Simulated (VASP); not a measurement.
# LaSn7O15 (a cell with a defect) in VASP: single point with PBE

Aim: the single point of LaSn7O15 (a cell with a defect) with PBE.

Everything below comes from runs of VASP 6.6.1. Logs are shortened: lines on timing, memory, paths and dates and some standing lists are left out, and cuts for length are marked.

### Step 1. The cell of the first run

The cell holds a defect, 23 atoms: a = 6.827 Å, b = 6.827 Å, c = 6.476 Å, α = 90.00°, β = 90.00°, γ = 90.00°.

### Step 2. Single point, PBE

INCAR reads:

```
SYSTEM = LaSn7O15
PREC = Accurate
ENCUT = 520
EDIFF = 1E-6
ISMEAR = -1
SIGMA = 0.01
LREAL = .False.
LASPH = .True.
NELM = 200
ALGO = Normal
ISIF = 2
LWAVE = .False.
LCHARG = .True.
GGA = PE
LELF = .True.
LVHAR = .True.
NBANDS = 116
NELECT = 198.0
GGA_COMPAT = .False.
LMAXMIX = 6
```

KPOINTS reads:

```
Automatic mesh
0
Gamma
  1 1 1
  0 0 0
```

POSCAR reads:

```
LaSn7O15
1.0
    4.8274600320      4.8274600320      0.0000000000
   -4.8274600320      4.8274600320      0.0000000000
    0.0000000000      0.0000000000      6.4759066843
Sn O La
7 15 1
Direct
   -0.0159204858      0.5106125676      0.2300578313
    0.5152482877     -0.0101694010      0.2447815120
    0.0050112808      0.0069514670      0.0018918896
    0.5027623440      0.5042671151      0.0004772141
    0.0031951342      0.5121950383      0.7756757516
    0.5081363086     -0.0113432032      0.7573825374
    0.0055483923      0.0107955653      0.5018233421
    0.0060523976      0.8117959529      0.2551510561
    0.5557495904      0.2907430750      0.2186552863
   -0.0088715455      0.2063986717      0.2498224488
    0.5077421794      0.6900253962      0.2507915739
    0.3077562075      0.0013633110      0.0048523784
    0.8030689198      0.5351277716     -0.0064093808
    0.1964446958      0.4946017030      0.0107547897
    0.7075780309     -0.0315549822     -0.0022497014
    0.0152822380      0.8130698868      0.7482890672
    0.5351354631      0.2896236811      0.7837870332
   -0.0041717827      0.2078182797      0.7543394403
    0.4907261429      0.6894468088      0.7514507799
    0.3151082040      0.0401693808      0.4985779458
    0.1049401400      0.5039726545      0.4990959453
    0.7005845932     -0.0046165699      0.5039813972
    0.4406224516      0.4454128286      0.4973722760
```

Potentials or basis: VASP PAW PBE potentials, release 64 (Sn_d, O, La).

Command:

```sh
$ cat potpaw_PBE.64/Sn_d/POTCAR potpaw_PBE.64/O/POTCAR potpaw_PBE.64/La/POTCAR > POTCAR
$ mpirun -np 1 vasp_gam > vasp.out
```

OUTCAR:

```text
SYSTEM = LaSn7O15
   PREC = Accurate
   ENCUT = 520
   EDIFF = 1E-6
   ISMEAR = -1
   LREAL = .False.
   LASPH = .True.
   NELM = 200
   ISIF = 2
   GGA = PE
   NELECT = 198.0

 ion  position               nearest neighbor table
   1  0.984  0.511  0.230-  21 1.93  13 1.97  14 2.03   8 2.07  10 2.08   5 2.95   5 3.54  23 3.59
                             4 3.61   3 3.70   3 3.75
   2  0.515  0.990  0.245-  11 2.05  15 2.07   9 2.08  22 2.10  12 2.10  20 2.16   6 3.16   6 3.32
                            23 3.55   4 3.67   3 3.70   7 3.74
   3  0.005  0.007  0.002-  15 2.05  12 2.07  10 2.11  16 2.11  18 2.11   8 2.11   7 3.24   7 3.24
                             5 3.68   2 3.70   1 3.70   1 3.75   6 3.75   5 3.75
   4  0.503  0.504  0.000-  17 2.04  19 2.05  11 2.06  13 2.06   9 2.06  14 2.09  23 3.27  23 3.31
                             1 3.61   6 3.66   2 3.67   5 3.71   5 3.71
   5  0.003  0.512  0.776-  21 1.92  13 1.97  14 2.02  16 2.06  18 2.08   1 2.95  23 3.52   1 3.54
                             3 3.68   4 3.71   4 3.71   3 3.75
   6  0.508  0.989  0.757-  19 2.05  17 2.07  15 2.07  22 2.10  12 2.11  20 2.16   2 3.16   2 3.32
                            23 3.57   4 3.66   3 3.75
   7  0.006  0.011  0.502-  22 2.08  16 2.09   8 2.10  10 2.11  18 2.12  20 2.12   3 3.24   3 3.24
                             2 3.74
   8  0.006  0.812  0.255-   1 2.07   7 2.10   3 2.11
   9  0.556  0.291  0.219-   4 2.06   2 2.08  23 2.23
  10  0.991  0.206  0.250-   1 2.08   3 2.11   7 2.11
  11  0.508  0.690  0.251-   2 2.05   4 2.06  23 2.36
  12  0.308  0.001  0.005-   3 2.07   2 2.10   6 2.11
  13  0.803  0.535  0.994-   5 1.97   1 1.97   4 2.06
  14  0.196  0.495  0.011-   5 2.02   1 2.03   4 2.09
  15  0.708  0.968  0.998-   3 2.05   6 2.07   2 2.07
  16  0.015  0.813  0.748-   5 2.06   7 2.09   3 2.11
  17  0.535  0.290  0.784-   4 2.04   6 2.07  23 2.23
  18  0.996  0.208  0.754-   5 2.08   3 2.11   7 2.12
  19  0.491  0.689  0.751-   6 2.05   4 2.05  23 2.37
  20  0.315  0.040  0.499-   7 2.12   6 2.16   2 2.16
  21  0.105  0.504  0.499-   5 1.92   1 1.93  23 2.33
  22  0.701  0.995  0.504-   7 2.08   2 2.10   6 2.10
  23  0.441  0.445  0.497-  17 2.23   9 2.23  21 2.33  11 2.36  19 2.37   4 3.27   4 3.31   5 3.52
                             2 3.55   6 3.57   1 3.59

  LATTYP: Found a simple tetragonal cell.
 ALAT       =     6.8270594491
 C/A-ratio  =     0.9485645661

  Lattice vectors:

 A1 = (   4.8274600320,   4.8274600320,   0.0000000000)
 A2 = (  -4.8274600320,   4.8274600320,   0.0000000000)
 A3 = (   0.0000000000,   0.0000000000,   6.4759066843)

Analysis of symmetry for initial positions (statically):
=====================================================================
 Subroutine PRICEL returns:
 Original cell was already a primitive cell.

 Routine SETGRP: Setting up the symmetry group for a
 simple tetragonal supercell.

[... 147 lines left out ...]
   NELECT =     198.0000    total number of electrons
   NUPDOWN=      -1.0000    fix difference up-down
   EMIN   =  10.00;   EMAX   =-10.00  energy-range for DOS
   EFERMI =   0.00;   METHOD = LEGACY
   ISMEAR =    -1;   SIGMA  =   0.01  broadening in eV -4-tet -1-fermi 0-gaus
   EFERMI_NEDOS =   21; number of points for ismear=-14 and -15
   IALGO  =     38    algorithm
   IMIX   =      4    mixing-type and parameters
     AMIX     =   0.40;   BMIX     =  1.00
     AMIX_MAG =   1.60;   BMIX_MAG =  1.00
  volume/ion in A,a.u.               =      13.12        88.56
  Fermi-wavevector in a.u.,A,eV,Ry     =   1.422462  2.688063 27.529991  2.023397
  Thomas-Fermi vector in A             =   2.543163
   LORBIT       =      0    0 simple, 1 ext, 2 COOP (PROOUT), +10 PAW based schemes
   GGA     = PE    functional components
   LHFCALC =     F    Hartree Fock is set to
   AEXX    =    0.0000 exact exchange contribution
   IVDW    =     0    specifies the selected vdW correction
   LEPSILON=     F    determine dielectric tensor
   LRPA    =     F    only Hartree local field effects (RPA)
 non-spin polarized calculation
  energy-cutoff  :      520.00
  volume of cell :      301.83
 maximum number of plane-waves:      4061
 NGX is ok and might be reduce to    50

 number of electron     197.9999978 magnetization

 Free energy of the ion-electron system (eV)
  ---------------------------------------------------
  ext. energy  EPLUGINS =         0.00000000
  ---------------------------------------------------
  free energy    TOTEN  =      -149.81428366 eV

  energy without entropy =     -149.81428366  energy(sigma->0) =     -149.81428366

 E-fermi :   5.9465     XC(G=0): -10.7531

 val. band max:        5.6659596493   @ k =   0.0000   0.0000   0.0000
 cond. band min:       6.3807944165   @ k =   0.0000   0.0000   0.0000
 fundamental gap:      0.7148347672
 Fermi energy:         5.9465365433

 k-point     1 :       0.0000    0.0000    0.0000
  band No.  band energies     occupation
      1     -23.7618      2.00000
      2     -16.5149      2.00000
      3     -15.7970      2.00000
      4     -15.4317      2.00000
      5     -15.3578      2.00000
      6     -15.3465      2.00000
[... 103 lines left out ...]
    110      11.4742      0.00000
    111      11.5010      0.00000
 [bands above 111 left out]

------------------------ aborting loop because EDIFF is reached ----------------------------------------

  FORCE on cell =-STRESS in cart. coord.  units (eV):
  Direction    XX          YY          ZZ          XY          YZ          ZX
  --------------------------------------------------------------------------------------
  -------------------------------------------------------------------------------------
  Total       -2.7201953     -4.2348776     16.1554113      6.7728674     -0.6670460     -0.7837364
  in kB      -14.4391860    -22.4793368     85.7552365     35.9513503     -3.5407758     -4.1601850
  external PRESSURE =      16.2789046 kB  Pullay stress =       0.0000000 kB

 VOLUME and BASIS-vectors are now :
 -----------------------------------------------------------------------------
  energy-cutoff  :      520.00
  volume of cell :      301.83
      direct lattice vectors                 reciprocal lattice vectors
     4.827460032  4.827460032  0.000000000     0.103574136  0.103574136  0.000000000
    -4.827460032  4.827460032  0.000000000    -0.103574136  0.103574136  0.000000000
     0.000000000  0.000000000  6.475906684     0.000000000  0.000000000  0.154418531

 POSITION                                       TOTAL-FORCE (eV/Angst)
 -----------------------------------------------------------------------------------
      2.28564      7.21557      1.48983        -0.102718     -0.078527      0.022056
     -2.29103      7.26571      1.58518        -0.127912      0.033033      0.103341
     -0.00937      0.05775      0.01225         0.078770      0.032616      0.000528
     -0.00726      4.86139      0.00309         0.053202     -0.174179      0.039533
     -2.45718      2.48803      5.02320        -0.105097     -0.108356     -0.000021
     -2.31969      7.22571      4.90474        -0.136228      0.078009     -0.091557
[... 15 lines left out ...]
     -1.42313      8.18722      3.26374        -0.003269     -0.059978     -0.018499
     -0.02313      4.27730      3.22094         0.260337      0.021497      0.082583
 -----------------------------------------------------------------------------------
    total drift:                                0.000786     -0.000476     -0.000671

  FREE ENERGIE OF THE ION-ELECTRON SYSTEM (eV)
  ---------------------------------------------------
  free  energy   TOTEN  =      -149.8142836590 eV

  energy  without entropy=     -149.8142836590  energy(sigma->0) =     -149.81428366
```

OSZICAR:

```text
N       E                     dE             d eps       ncg     rms          rms(c)
DAV:   1     0.429670539757E+04    0.42967E+04   -0.88209E+04   296   0.321E+03
DAV:   2     0.121406014308E+04   -0.30826E+04   -0.29233E+04   240   0.994E+02
DAV:   3     0.665547802602E+02   -0.11475E+04   -0.10646E+04   268   0.381E+02
DAV:   4    -0.159630596708E+03   -0.22619E+03   -0.20773E+03   308   0.170E+02
DAV:   5    -0.174767692667E+03   -0.15137E+02   -0.14920E+02   312   0.479E+01    0.311E+01
DAV:   6    -0.149250603804E+03    0.25517E+02   -0.12254E+02   376   0.750E+01    0.121E+01
DAV:   7    -0.149980804285E+03   -0.73020E+00   -0.15736E+01   336   0.164E+01    0.697E+00
DAV:   8    -0.149862347719E+03    0.11846E+00   -0.25833E+00   336   0.996E+00    0.218E+00
DAV:   9    -0.149794735365E+03    0.67612E-01   -0.68563E-01   360   0.547E+00    0.535E-01
DAV:  10    -0.149812061106E+03   -0.17326E-01   -0.18293E-01   352   0.192E+00    0.440E-01
DAV:  11    -0.149813198651E+03   -0.11375E-02   -0.15009E-02   376   0.668E-01    0.251E-01
DAV:  12    -0.149813956833E+03   -0.75818E-03   -0.51753E-03   368   0.337E-01    0.882E-02
DAV:  13    -0.149814191195E+03   -0.23436E-03   -0.58229E-04   328   0.120E-01    0.337E-02
DAV:  14    -0.149814264113E+03   -0.72918E-04   -0.20336E-04   336   0.656E-02    0.196E-02
DAV:  15    -0.149814277475E+03   -0.13362E-04   -0.48848E-05   312   0.378E-02    0.846E-03
DAV:  16    -0.149814283056E+03   -0.55810E-05   -0.24432E-05   304   0.228E-02    0.724E-03
DAV:  17    -0.149814283659E+03   -0.60314E-06   -0.48246E-06   240   0.126E-02
   1 F= -.14981428E+03 E0= -.14981428E+03  d E =-.381839E-12
```

stdout:

```text
POSCAR found type information on POSCAR SnO La
 POSCAR found :  3 types and      23 ions
 scaLAPACK will be used
 -----------------------------------------------------------------------------
|                                                                             |
|                                                                             |
|     You have a (more or less) 'large supercell' and for larger cells it     |
|     might be more efficient to use real-space projection operators.         |
|     Therefore, try LREAL= Auto in the INCAR file.                           |
|     Mind: For very accurate calculation, you might also keep the            |
|     reciprocal projection scheme (i.e. LREAL=.FALSE.).                      |
|                                                                             |
 -----------------------------------------------------------------------------

 LDA part: xc-table for (Slater+PW92), standard interpolation
 POSCAR, INCAR and KPOINTS ok, starting setup
 FFT: planning ... GRIDC
 FFT: planning ... GRID_SOFT
 FFT: planning ... GRID
 WAVECAR not read
 entering main loop
 the old and the new charge density differ
 old charge density:   199.00000 new  198.00000
    0.311E+01
```

Wall time 1.9 min (1 thread of Intel Xeon 8481C, shared host); peak memory 0.35 GiB.

Results:

```
Free energy   : -149.8143 eV
Largest force : 0.445 eV/Å
```

Forces on the atoms (eV/Å):
```
Sn  -0.103 -0.079  0.022
Sn  -0.128  0.033  0.103
Sn   0.079  0.033  0.001
Sn   0.053 -0.174  0.040
Sn  -0.105 -0.108  0.000
Sn  -0.136  0.078 -0.092
Sn  -0.049 -0.008 -0.013
O    0.051  0.062  0.020
O   -0.350  0.109  0.055
O   -0.077  0.043  0.039
O    0.183 -0.190 -0.074
O   -0.041 -0.087 -0.017
O    0.104  0.177  0.020
O    0.080  0.055 -0.016
O    0.445 -0.008  0.020
O    0.079  0.076  0.012
O   -0.305  0.129 -0.148
O   -0.048  0.034 -0.053
O    0.118 -0.201  0.034
O   -0.114  0.150  0.018
O    0.007 -0.085 -0.036
O   -0.003 -0.060 -0.018
La   0.260  0.021  0.083
```

Levels at points of the mesh, in eV from the Fermi level:
```csv
k point,band 97,band 98,band 99,band 100,band 101,band 102
"(0.00, 0.00, 0.00)",-0.55,-0.33,-0.28,0.43,2.88,3.71
```

Caveat: the k points lie up to 0.97 Å⁻¹ apart, too coarse for converged energies, forces and pressures; the cell carries a net charge on a neutralising background, which shifts energy and pressure; the cell is charged against a uniform background, so pressure and absolute levels hang on convention; spin-orbit coupling is left out, which moves the levels of the heavy elements.
